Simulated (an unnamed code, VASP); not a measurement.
Te2Mo in VASP and in the unnamed code

```
CELL_PARAMETERS angstrom
3.72140 0.00000 0.00000
-1.86070 3.22283 0.00000
0.00000 0.00000 17.26544
ATOMIC_POSITIONS crystal
Te 0.33333 0.66667 0.89680
Te 0.33333 0.66667 0.10320
Mo 0.00000 0.00000 0.00000
```

Alike in both runs: task single point; functional PBE; k mesh 12 × 12 × 2; occupations gaussian, width 0.05 eV; no spin polarisation.

|  | VASP | unnamed code |
| --- | --- | --- |
| version | VASP 6.6.1 | unnamed code |
| potentials or method | VASP PAW PBE potentials, release 64 (Te, Mo_sv) | scalar-relativistic, plane waves, PAW |
| plane-wave cutoff (eV) | 520 | 420 |
| valence electrons in the cell | 26 | 46 |

```csv
,VASP,unnamed code,unnamed code less VASP
gap on the k mesh at the Fermi level (eV),0.79,0.79,+0.001
least direct gap on the mesh (eV),0.79,0.79,+0.001
rms of the force components (eV/Å),0.177,0.183,+0.0062
```

Atom by atom the forces differ by 0.006 eV/Å (rms over components). VASP's potentials hold 26 valence electrons a cell and the unnamed code's 46, so a difference there can come from the potentials and not from the codes. The unnamed code's warnings: xc potential rough in thin density.

Neither program's run includes spin-orbit coupling.

Run times:

|  | VASP | unnamed code |
| --- | --- | --- |
| wall time | not given | 44 s |
| run on | 1 core | 1 thread |
| processor | virtual AMD Turin | Arm Neoverse N1 |
| launch command | `mpirun -np 1 vasp_std > vasp.out` | `dft run input.yaml --threads 1 --pin off --max-ram 2048MiB --backend cpu --events-out ev --progress --plain --runs-dir out` |

Each run was timed once on a shared host, so it is rough. A time includes anything else that the run computed. The unnamed code was a development build.
